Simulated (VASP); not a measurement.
# Ge (P-1) in VASP: single point with PBEsol

Aim: the single point of Ge with PBEsol.

All numbers are computed with VASP 6.6.1; they aren't measurements. Logs are shortened: lines on timing, memory, paths and dates and some standing lists are left out, and cuts for length are marked.

**1. The cell of the first run**

The typed cell holds 2 atoms: a = 3.572 Å, b = 3.488 Å, c = 4.030 Å, α = 90.25°, β = 117.70°, γ = 60.42°.

**2. Single point, PBEsol**

POSCAR

```
Ge
1.0
    1.5867770000     -3.1999660000      0.0256020000
    1.5886820000     -1.1568310000     -2.8813220000
    2.3641770000      3.2631070000      0.0147250000
Ge
2
Direct
    0.4305810000      0.7404270000      0.6691820000
    0.5313150000      0.2921140000      0.3384550000
```

INCAR.step1

```
SYSTEM = Ge
  ALGO = Normal
  EDIFF = 1E-6
  ENCUT = 410
  GGA = PS
  GGA_COMPAT = .False.
  ISIF = 2
  ISMEAR = -1
  LASPH = .True.
  LCHARG = .True.
  LORBIT = 11
  LREAL = .False.
  LWAVE = .False.
  NBANDS = 21
  NEDOS = 2001
  NELM = 120
  PREC = Accurate
  SIGMA = 0.1
```

KPOINTS.step1

```
Automatic mesh
0
Gamma
  7 6 5
  0.5 0.5 0
```

INCAR.step2

```
SYSTEM = Ge
  ALGO = Normal
  EDIFF = 1E-6
  ENCUT = 410
  GGA = PS
  GGA_COMPAT = .False.
  ICHARG = 11
  ISIF = 2
  ISMEAR = -5
  LASPH = .True.
  LCHARG = .False.
  LORBIT = 11
  LREAL = .False.
  LWAVE = .False.
  NBANDS = 21
  NEDOS = 1001
  NELM = 120
  PREC = Accurate
  SIGMA = 0.1
```

KPOINTS.step2

```
k-points
0
Gamma
  11 9 8
  0 0 0
```

Potentials or basis: VASP PAW PBE potentials, release 64 (Ge_d).

Command:

```sh
cat potpaw_PBE.64/Ge_d/POTCAR > POTCAR
cp INCAR.step1 INCAR
cp KPOINTS.step1 KPOINTS
mpirun -np 1 vasp_std > vasp.out
cp INCAR.step2 INCAR
cp KPOINTS.step2 KPOINTS
mpirun -np 1 vasp_std > vasp.out
```

OUTCAR:

```text
SYSTEM = Ge
   EDIFF = 1E-6
   ENCUT = 410
   GGA = PS
   ICHARG = 11
   ISIF = 2
   ISMEAR = -5
   LASPH = .True.
   LORBIT = 11
   LREAL = .False.
   NELM = 120
   PREC = Accurate

 ion  position               nearest neighbor table
   1  0.431  0.740  0.669-   2 2.05   2 2.40   2 2.60   2 2.90
   2  0.531  0.292  0.338-   1 2.05   1 2.40   1 2.60   1 2.90

  LATTYP: Found a triclinic cell.
 ALAT       =     3.4877191583
 B/A-ratio  =     1.0187497202
 C/A-ratio  =     1.1330224993
 COS(alpha) =     0.0013749042
 COS(beta)  =     0.4416950060
 COS(gamma) =     0.4854036803

  Lattice vectors:

 A1 = (   1.5886820000,  -1.1568310000,  -2.8813220000)
 A2 = (   0.0019050000,   2.0431350000,  -2.9069240000)
 A3 = (   3.9509540000,   0.0631410000,   0.0403270000)

Analysis of symmetry for initial positions (statically):
=====================================================================
 Subroutine PRICEL returns:
 Original cell was already a primitive cell.

 Routine SETGRP: Setting up the symmetry group for a
 triclinic supercell.

 Subroutine GETGRP returns: Found  2 space group operations
 (whereof  1 operations were pure point group operations)
 out of a pool of  2 trial point group operations.

The static configuration has the point symmetry C_1 .
 The point group associated with its full space group is S_2 .

Analysis of symmetry for dynamics (positions and initial velocities):
=====================================================================
 Subroutine PRICEL returns:
 Original cell was already a primitive cell.

 Routine SETGRP: Setting up the symmetry group for a
 triclinic supercell.

 Subroutine GETGRP returns: Found  2 space group operations
 (whereof  1 operations were pure point group operations)
 out of a pool of  2 trial point group operations.

The dynamic configuration has the point symmetry C_1 .
 The point group associated with its full space group is S_2 .

 Subroutine INISYM returns: Found  2 space group operations
 (whereof  1 operations are pure point group operations),
 and found     1 'primitive' translations

----------------------------------------------------------------------------------------

                                     Primitive cell

  volume of cell :      36.9676

  direct lattice vectors                    reciprocal lattice vectors
     1.586777000 -3.199966000  0.025602000     0.253871904 -0.184901208  0.214214577
     1.588682000 -1.156831000 -2.881322000     0.003534491 -0.001005269 -0.344710480
     2.364177000  3.263107000  0.014725000     0.250212534  0.124776630  0.087863375

  length of vectors
     3.571876133  3.487719158  4.029567844     0.380167444  0.344730066  0.293079328

  position of ions in fractional coordinates (direct lattice)
     0.430581000  0.740427000  0.669182000
     0.531315000  0.292114000  0.338455000

  ion indices of the primitive-cell ions
   primitive index   ion index
                 1           1
                 2           2

----------------------------------------------------------------------------------------

 KPOINTS: k-points

Automatic generation of k-mesh.
 Grid dimensions read from file:
 generate k-points for:   11    9    8

 Generating k-lattice:

  Cartesian coordinates                     Fractional coordinates (reciprocal lattice)
     0.023079264 -0.016809201  0.019474052     0.090909091  0.000000000  0.000000000
     0.000392721 -0.000111697 -0.038301164     0.000000000  0.111111111  0.000000000
     0.031276567  0.015597079  0.010982922    -0.000000000 -0.000000000  0.125000000

  Length of vectors
     0.034560677  0.038303341  0.036634916

  Shift w.r.t. Gamma in fractional coordinates (k-lattice)
     0.000000000  0.000000000  0.000000000

 TETIRR: Found   2374 inequivalent tetrahedra from     4752

 Subroutine IBZKPT returns following result:
 ===========================================

 Found    397 irreducible k-points:

 Following reciprocal coordinates:
            Coordinates               Weight
  0.000000  0.000000  0.000000      1.000000
  0.090909 -0.000000  0.000000      2.000000
  0.181818  0.000000 -0.000000      2.000000
  0.272727  0.000000 -0.000000      2.000000
  0.363636 -0.000000  0.000000      2.000000
  0.454545 -0.000000 -0.000000      2.000000
[... 16 lines left out ...]
  0.454545  0.222222  0.000000      2.000000
 -0.454545  0.222222  0.000000      2.000000
 [... further k-points ...]
   k-points           NKPTS =    397   k-points in BZ     NKDIM =    397   number of bands    NBANDS=     21
   number of dos      NEDOS =   1001   number of ions     NIONS =      2
   total plane-waves  NPLWV =  16128
   dimension x,y,z NGX =    24 NGY =   24 NGZ =   28
   dimension x,y,z NGXF=    48 NGYF=   48 NGZF=   56
   ions per type =               2
   NGX,Y,Z   is equivalent  to a cutoff of  11.17, 11.44, 11.55 a.u.
   NGXF,Y,Z  is equivalent  to a cutoff of  22.34, 22.88, 23.10 a.u.
 SYSTEM =  Ge
   PREC   = accura    normal or accurate (medium, high low for compatibility)
   ISTART =      0    job   : 0-new  1-cont  2-samecut
   ICHARG =     11    charge: 1-file 2-atom 10-const
   ISPIN  =      1    spin polarized calculation?
   LNONCOLLINEAR =      F non collinear calculations
   LSORBIT =      F    spin-orbit coupling
   LASPH  =      T    aspherical Exc in radial PAW
   ENCUT  =  410.0 eV  30.13 Ry    5.49 a.u.   5.90  5.76  6.65*2*pi/ulx,y,z
   NELM   =    120;   NELMIN=  2; NELMDL=  0     # of ELM steps
   EDIFF  = 0.1E-05   stopping-criterion for ELM
   LREAL  =      F    real-space projection
   EDIFFG = 0.1E-04   stopping-criterion for IOM
   NSW    =      0    number of steps for IOM
   IBRION =     -1    ionic relax: 0-MD 1-quasi-New 2-CG
   NFREE  =      0    steps in history (QN), initial steepest desc. (CG)
   ISIF   =      2    stress and relaxation
   ISYM   =      2    0-nonsym 1-usesym 2-fastsym
   POTIM  = 0.5000    time-step for ionic-motion
   TEBEG  =    0.0;   TEEND  =   0.0 temperature during run
   PSTRESS=    0.0 pullay stress
   NELECT =      28.0000    total number of electrons
   NUPDOWN=      -1.0000    fix difference up-down
   EMIN   =  10.00;   EMAX   =-10.00  energy-range for DOS
   EFERMI =   0.00;   METHOD = LEGACY
   ISMEAR =    -5;   SIGMA  =   0.10  broadening in eV -4-tet -1-fermi 0-gaus
   EFERMI_NEDOS =   21; number of points for ismear=-14 and -15
   IALGO  =     38    algorithm
   IMIX   =      4    mixing-type and parameters
     AMIX     =   0.40;   BMIX     =  1.00
     AMIX_MAG =   1.60;   BMIX_MAG =  1.00
  volume/ion in A,a.u.               =      18.48       124.73
  Fermi-wavevector in a.u.,A,eV,Ry     =   1.492292  2.820023 30.299304  2.226936
  Thomas-Fermi vector in A             =   2.604839
   LORBIT       =     11    0 simple, 1 ext, 2 COOP (PROOUT), +10 PAW based schemes
   GGA     = PS    functional components
   LHFCALC =     F    Hartree Fock is set to
   AEXX    =    0.0000 exact exchange contribution
   IVDW    =     0    specifies the selected vdW correction
   LEPSILON=     F    determine dielectric tensor
   LRPA    =     F    only Hartree local field effects (RPA)
 non-spin polarized calculation
 Fermi weights with tetrahedron method with Bloechl corrections
  energy-cutoff  :      410.00
  volume of cell :       36.97
 maximum number of plane-waves:       713

 number of electron      27.9999997 magnetization

 Free energy of the ion-electron system (eV)
  ---------------------------------------------------
  ext. energy  EPLUGINS =         0.00000000
  ---------------------------------------------------
  free energy    TOTEN  =        -8.12109587 eV

  energy without entropy =       -8.12109587  energy(sigma->0) =       -8.12109587

 E-fermi :   6.2945     XC(G=0): -11.3427

 val. band max:        6.6085003095   @ k =  -0.0000  -0.0000   0.1250
 cond. band min:       6.0113772997   @ k =   0.2727  -0.3333   0.3750
 fundamental gap:     -0.5971230098
 Fermi energy:         6.2944927276

 k-point     1 :       0.0000    0.0000    0.0000
  band No.  band energies     occupation
      1     -18.6048      2.00000
      2     -18.2800      2.00000
      3     -18.2786      2.00000
      4     -18.2566      2.00000
      5     -18.1028      2.00000
      6     -17.9919      2.00000
[... 13 lines left out ...]
     20      16.0356      0.00000
     21      16.6258      0.00000

 k-point     2 :       0.0909   -0.0000    0.0000
  band No.  band energies     occupation
      1     -18.6031      2.00000
      2     -18.2873      2.00000
      3     -18.2807      2.00000
      4     -18.2314      2.00000
      5     -18.0980      2.00000
      6     -17.9932      2.00000
[... 13 lines left out ...]
     20      16.0821      0.00000
     21      16.3825      0.00000

 k-point     3 :       0.1818    0.0000   -0.0000
  band No.  band energies     occupation
      1     -18.5980      2.00000
      2     -18.2863      2.00000
      3     -18.2835      2.00000
      4     -18.1871      2.00000
      5     -18.0865      2.00000
      6     -17.9956      2.00000
[... 13 lines left out ...]
     20      16.3781      0.00000
     21      17.2987      0.00000

 k-point     4 :       0.2727    0.0000   -0.0000
  band No.  band energies     occupation
      1     -18.5901      2.00000
      2     -18.2898      2.00000
      3     -18.2711      2.00000
      4     -18.1412      2.00000
      5     -18.0762      2.00000
      6     -17.9961      2.00000
[... 13 lines left out ...]
     20      17.1357      0.00000
     21      18.8758      0.00000

 k-point     5 :       0.3636   -0.0000    0.0000
  band No.  band energies     occupation
      1     -18.5817      2.00000
      2     -18.2941      2.00000
      3     -18.2528      2.00000
      4     -18.1041      2.00000
      5     -18.0732      2.00000
      6     -18.0374      2.00000
[... 13 lines left out ...]
     20      18.9738      0.00000
     21      20.5773      0.00000

 k-point     6 :       0.4545   -0.0000   -0.0000
  band No.  band energies     occupation
      1     -18.5763      2.00000
      2     -18.2965      2.00000
      3     -18.2395      2.00000
      4     -18.0815      2.00000
      5     -18.0737      2.00000
      6     -18.0641      2.00000
[... 13 lines left out ...]
     20      20.3357      0.00000
     21      21.7789      0.00000

 k-point     7 :      -0.0000    0.1111    0.0000
  band No.  band energies     occupation
      1     -18.5989      2.00000
      2     -18.2853      2.00000
      3     -18.2722      2.00000
      4     -18.2330      2.00000
      5     -18.1072      2.00000
      6     -17.9869      2.00000
[... 13 lines left out ...]
     20      15.2400      0.00000
     21      15.7769      0.00000
[... 291 lines left out ...]
      1     -18.5875      2.00000
      2     -18.2792      2.00000
      3     -18.2599      2.00000
      4     -18.2222      2.00000
      5     -18.0965      2.00000
      6     -17.9958      2.00000
[... 13 lines left out ...]
     20      15.1703      0.00000
     21      16.6684      0.00000

 k-point    21 :       0.2727    0.2222    0.0000
  band No.  band energies     occupation
      1     -18.5854      2.00000
      2     -18.2843      2.00000
      3     -18.2578      2.00000
      4     -18.1959      2.00000
      5     -18.0725      2.00000
      6     -18.0118      2.00000
[... 13 lines left out ...]
     20      15.6520      0.00000
     21      17.0391      0.00000

 k-point    22 :       0.3636    0.2222    0.0000
  band No.  band energies     occupation
      1     -18.5812      2.00000
      2     -18.2775      2.00000
      3     -18.2596      2.00000
      4     -18.1581      2.00000
      5     -18.0489      2.00000
      6     -18.0252      2.00000
[... 13 lines left out ...]
     20      16.7264      0.00000
     21      19.7238      0.00000

 k-point    23 :       0.4545    0.2222    0.0000
  band No.  band energies     occupation
      1     -18.5750      2.00000
      2     -18.2662      2.00000
      3     -18.2591      2.00000
      4     -18.1233      2.00000
      5     -18.0569      2.00000
      6     -18.0170      2.00000
[... 13 lines left out ...]
     20      18.8571      0.00000
     21      20.0934      0.00000

 k-point    24 :      -0.4545    0.2222    0.0000
  band No.  band energies     occupation
      1     -18.5680      2.00000
      2     -18.2668      2.00000
      3     -18.2475      2.00000
      4     -18.1035      2.00000
      5     -18.0724      2.00000
      6     -18.0395      2.00000
[... 13 lines left out ...]
     20      19.8293      0.00000
     21      20.1777      0.00000

 [... further k-points ...]

------------------------ aborting loop because EDIFF is reached ----------------------------------------

  FORCE on cell =-STRESS in cart. coord.  units (eV):
  Direction    XX          YY          ZZ          XY          YZ          ZX
  --------------------------------------------------------------------------------------
  -------------------------------------------------------------------------------------
  Total        6.0878413      2.9075465      6.3721869      2.6756160     -4.4967618     -5.5475904
  in kB      263.8475018    126.0132867    276.1710643    115.9613985   -194.8899959   -240.4329901
  external PRESSURE =     222.0106176 kB  Pullay stress =       0.0000000 kB

 VOLUME and BASIS-vectors are now :
 -----------------------------------------------------------------------------
  energy-cutoff  :      410.00
  volume of cell :       36.97
      direct lattice vectors                 reciprocal lattice vectors
     1.586777000 -3.199966000  0.025602000     0.253871904 -0.184901208  0.214214577
     1.588682000 -1.156831000 -2.881322000     0.003534491 -0.001005269 -0.344710480
     2.364177000  3.263107000  0.014725000     0.250212534  0.124776630  0.087863375

 POSITION                                       TOTAL-FORCE (eV/Angst)
 -----------------------------------------------------------------------------------
      3.44160     -0.05078     -2.11253         4.265804      2.379562     -3.395449
      2.10732     -0.93370     -0.82309        -4.265804     -2.379562      3.395449
 -----------------------------------------------------------------------------------
    total drift:                               -0.000115      0.000084     -0.000059

  FREE ENERGIE OF THE ION-ELECTRON SYSTEM (eV)
  ---------------------------------------------------
  free  energy   TOTEN  =        -8.1210958743 eV

  energy  without entropy=       -8.1210958743  energy(sigma->0) =       -8.12109587

 total charge

# of ion       s       p       d       tot
------------------------------------------
    1        1.198   1.274  10.065  12.537
    2        1.198   1.274  10.065  12.537
--------------------------------------------------
tot          2.396   2.548  20.131  25.075
```

It took 1.9 min on 1 thread of Intel Xeon 8481C, shared host; peak memory 0.28 GiB.

Results:

* Valence electrons inside the program's atomic spheres: Ge 12.54

Levels at points of the mesh, in eV from the Fermi level:
| k point | band 11 | band 12 | band 13 | band 14 | band 15 | band 16 | band 17 | band 18 |
| --- | --- | --- | --- | --- | --- | --- | --- | --- |
| (0.00, 0.00, 0.00) | -13.60 | -0.71 | -0.57 | 0.63 | 2.15 | 4.35 | 4.68 | 8.07 |
| (0.00, 0.00, 0.50) | -11.98 | -7.94 | 0.24 | 2.48 | 2.69 | 3.64 | 5.70 | 6.12 |

Caveat: the PAW data sets were made with another functional, which shifts forces and pressure a little.
